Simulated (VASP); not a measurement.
# Be3ZnSe (P4/mbm) in VASP: single point with PBE

Aim: the single point of Be3ZnSe with PBE.

Everything below comes from runs of VASP 6.6.1. Logs are shortened: lines on timing, memory, paths and dates and some standing lists are left out, and cuts for length are marked.

## (1) The cell of the first run

The structure is tetragonal, space group P4/mbm (No. 127). The conventional cell has a = 5.731 Å, b = 5.731 Å, c = 4.414 Å, α = 90.00°, β = 90.00°, γ = 90.00°. Be (site symmetry m2m) has 2 Zn at 2.21 Å and 1 Be at 2.27 Å and 2 Se at 2.48 Å within 2.9 Å. Be (site symmetry 4/m) has 2 Zn at 2.21 Å and 4 Se at 2.87 Å within 2.9 Å. Within 2.9 Å of Zn (site symmetry 4/m) lie 6 Be at 2.21 Å. Within 3.3 Å of Se (site symmetry mmm) lie 8 Be at 2.48 to 2.87 Å.

The cell was generated, and may not be a known phase.

## (2) Single point, PBE

INCAR

```
PREC = Accurate ; ENCUT = 600
EDIFF = 1E-6 ; ISMEAR = 0
SIGMA = 0.2 ; LREAL = F
LASPH = T ; NELM = 120
ALGO = Normal ; ISIF = 2
LWAVE = F ; LCHARG = F
GGA = PE ; NBANDS = 35
GGA_COMPAT = F
```

KPOINTS

```
regular mesh
0
Gamma
  3 3 4
```

POSCAR

```
Be3ZnSe
1.0
    5.7312323071      0.0000000000      0.0000000000
    0.0000000000      5.7312323071      0.0000000000
    0.0000000000      0.0000000000      4.4136486093
Be Zn Se
6 2 2
Direct
    0.8600479515      0.6399520485      0.5000000000
    0.6399520485      0.1399520485      0.5000000000
    0.5000000000      0.5000000000      0.0000000000
    0.0000000000      0.0000000000      0.0000000000
    0.1399520485      0.3600479515      0.5000000000
    0.3600479515      0.8600479515      0.5000000000
    0.5000000000      0.5000000000      0.5000000000
    0.0000000000      0.0000000000      0.5000000000
    0.0000000000      0.5000000000      0.0000000000
    0.5000000000      0.0000000000      0.0000000000
```

Potentials or basis: VASP PAW PBE potentials, release 64 (Be, Zn, Se).

The run is started by

```
$ cat potpaw_PBE.64/Be/POTCAR potpaw_PBE.64/Zn/POTCAR potpaw_PBE.64/Se/POTCAR > POTCAR
$ mpirun -np 1 vasp_std > vasp.out
```

OUTCAR:

```text
PREC = Accurate
   ENCUT = 600
   EDIFF = 1E-6
   ISMEAR = 0
   LREAL = F
   LASPH = T
   NELM = 120
   ISIF = 2
   GGA = PE

 ion  position               nearest neighbor table
   1  0.860  0.640  0.500-   7 2.21   8 2.21   5 2.27   9 2.48   9 2.48
   2  0.640  0.140  0.500-   7 2.21   8 2.21   6 2.27  10 2.48  10 2.48
   3  0.500  0.500  0.000-   7 2.21   7 2.21
   4  0.000  0.000  0.000-   8 2.21   8 2.21
   5  0.140  0.360  0.500-   7 2.21   8 2.21   1 2.27   9 2.48   9 2.48
   6  0.360  0.860  0.500-   7 2.21   8 2.21   2 2.27  10 2.48  10 2.48
   7  0.500  0.500  0.500-   3 2.21   3 2.21   1 2.21   5 2.21   6 2.21   2 2.21
   8  0.000  0.000  0.500-   4 2.21   4 2.21   1 2.21   5 2.21   6 2.21   2 2.21
   9  0.000  0.500  0.000-   1 2.48   5 2.48   1 2.48   5 2.48
  10  0.500  0.000  0.000-   2 2.48   6 2.48   2 2.48   6 2.48

  LATTYP: Found a simple tetragonal cell.
 ALAT       =     5.7312323071
 C/A-ratio  =     0.7701046429

  Lattice vectors:

 A1 = (   5.7312323071,   0.0000000000,   0.0000000000)
 A2 = (   0.0000000000,   5.7312323071,   0.0000000000)
 A3 = (   0.0000000000,   0.0000000000,   4.4136486093)

Analysis of symmetry for initial positions (statically):
=====================================================================
 Subroutine PRICEL returns:
 Original cell was already a primitive cell.

 Routine SETGRP: Setting up the symmetry group for a
 simple tetragonal supercell.

 Subroutine GETGRP returns: Found 16 space group operations
 (whereof  8 operations were pure point group operations)
 out of a pool of 16 trial point group operations.

The static configuration has the point symmetry C_4h.
 The point group associated with its full space group is D_4h.

Analysis of symmetry for dynamics (positions and initial velocities):
=====================================================================
 Subroutine PRICEL returns:
 Original cell was already a primitive cell.

 Routine SETGRP: Setting up the symmetry group for a
 simple tetragonal supercell.

 Subroutine GETGRP returns: Found 16 space group operations
 (whereof  8 operations were pure point group operations)
 out of a pool of 16 trial point group operations.

The dynamic configuration has the point symmetry C_4h.
 The point group associated with its full space group is D_4h.

 Subroutine INISYM returns: Found 16 space group operations
[... 103 lines left out ...]
   ISIF   =      2    stress and relaxation
   ISYM   =      2    0-nonsym 1-usesym 2-fastsym
   POTIM  = 0.5000    time-step for ionic-motion
   TEBEG  =    0.0;   TEEND  =   0.0 temperature during run
   PSTRESS=    0.0 pullay stress
   NELECT =      48.0000    total number of electrons
   NUPDOWN=      -1.0000    fix difference up-down
   EMIN   =  10.00;   EMAX   =-10.00  energy-range for DOS
   EFERMI =   0.00;   METHOD = LEGACY
   ISMEAR =     0;   SIGMA  =   0.20  broadening in eV -4-tet -1-fermi 0-gaus
   EFERMI_NEDOS =   21; number of points for ismear=-14 and -15
   IALGO  =     38    algorithm
   IMIX   =      4    mixing-type and parameters
     AMIX     =   0.40;   BMIX     =  1.00
     AMIX_MAG =   1.60;   BMIX_MAG =  1.00
  volume/ion in A,a.u.               =      14.50        97.83
  Fermi-wavevector in a.u.,A,eV,Ry     =   1.132550  2.140209 17.451773  1.282669
  Thomas-Fermi vector in A             =   2.269251
   LORBIT       =      0    0 simple, 1 ext, 2 COOP (PROOUT), +10 PAW based schemes
   GGA     = PE    functional components
   LHFCALC =     F    Hartree Fock is set to
   AEXX    =    0.0000 exact exchange contribution
   IVDW    =     0    specifies the selected vdW correction
   LEPSILON=     F    determine dielectric tensor
   LRPA    =     F    only Hartree local field effects (RPA)
 non-spin polarized calculation
 Gauss-broadening in eV      SIGMA  =   0.20
  energy-cutoff  :      600.00
  volume of cell :      144.98
 maximum number of plane-waves:      4894
 NGX is ok and might be reduce to    48

 number of electron      47.9999997 magnetization

 Free energy of the ion-electron system (eV)
  ---------------------------------------------------
  ext. energy  EPLUGINS =         0.00000000
  ---------------------------------------------------
  free energy    TOTEN  =       -24.89336933 eV

  energy without entropy =      -24.78970893  energy(sigma->0) =      -24.84153913

 E-fermi :   3.9702     XC(G=0):  -9.9732

 val. band max:        3.9578794554   @ k =   0.0000   0.0000   0.5000
 cond. band min:       4.0062213272   @ k =   0.3333   0.0000   0.2500
 fundamental gap:      0.0483418718
 Fermi energy:         3.9702263410

 k-point     1 :       0.0000    0.0000    0.0000
  band No.  band energies     occupation
      1     -10.0928      2.00000
      2      -9.4681      2.00000
      3      -3.9252      2.00000
      4      -3.9188      2.00000
      5      -3.8790      2.00000
      6      -3.8634      2.00000
[... 331 lines left out ...]
     34       8.7092      0.00000
     35       9.0463      0.00000

------------------------ aborting loop because EDIFF is reached ----------------------------------------

  FORCE on cell =-STRESS in cart. coord.  units (eV):
  Direction    XX          YY          ZZ          XY          YZ          ZX
  --------------------------------------------------------------------------------------
  -------------------------------------------------------------------------------------
  Total        0.2359223      0.2359223      0.8417905      0.0000000      0.0000000      0.0000000
  in kB        2.6072682      2.6072682      9.3029529      0.0000000      0.0000000      0.0000000
  external PRESSURE =       4.8391631 kB  Pullay stress =       0.0000000 kB

 VOLUME and BASIS-vectors are now :
 -----------------------------------------------------------------------------
  energy-cutoff  :      600.00
  volume of cell :      144.98
      direct lattice vectors                 reciprocal lattice vectors
     5.731232307  0.000000000  0.000000000     0.174482545  0.000000000  0.000000000
     0.000000000  5.731232307  0.000000000     0.000000000  0.174482545  0.000000000
     0.000000000  0.000000000  4.413648609     0.000000000  0.000000000  0.226569917

 POSITION                                       TOTAL-FORCE (eV/Angst)
 -----------------------------------------------------------------------------------
      4.92913      3.66771      2.20682        -0.009697      0.009697      0.000000
      3.66771      0.80210      2.20682         0.009697      0.009697      0.000000
      2.86562      2.86562      0.00000         0.000000      0.000000      0.000000
      0.00000      0.00000      0.00000         0.000000      0.000000      0.000000
      0.80210      2.06352      2.20682         0.009697     -0.009697     -0.000000
      2.06352      4.92913      2.20682        -0.009697     -0.009697      0.000000
      2.86562      2.86562      2.20682         0.000000      0.000000      0.000000
      0.00000      0.00000      2.20682         0.000000      0.000000      0.000000
      0.00000      2.86562      0.00000         0.000000      0.000000      0.000000
      2.86562      0.00000      0.00000         0.000000      0.000000      0.000000
 -----------------------------------------------------------------------------------
    total drift:                                0.000000     -0.000000      0.000000

  FREE ENERGIE OF THE ION-ELECTRON SYSTEM (eV)
  ---------------------------------------------------
  free  energy   TOTEN  =       -24.8933693262 eV

  energy  without entropy=      -24.7897089273  energy(sigma->0) =      -24.84153913
```

Run time: 33 s. Hardware: 1 thread of Intel Xeon 8481C, shared host; peak memory 0.29 GiB.

What came out:

- Free energy: -24.8934 eV
- Pressure: 0.5 GPa
- Largest force: 0.014 eV/Å
- Band gap on the k mesh: zero (bands 24 and 25 overlap by 0.81 eV)

Forces on the atoms (eV/Å):
```
Be  -0.010  0.010  0.000
Be   0.010  0.010  0.000
Be   0.000  0.000  0.000
Be   0.000  0.000  0.000
Be   0.010 -0.010  0.000
Be  -0.010 -0.010  0.000
Zn   0.000  0.000  0.000
Zn   0.000  0.000  0.000
Se   0.000  0.000  0.000
Se   0.000  0.000  0.000
```

Caveat: the k points lie up to 0.37 Å⁻¹ apart, too coarse for converged energies and pressures of a metal.

The gap in the log of VASP goes by the Fermi energy; the results here count the filled bands.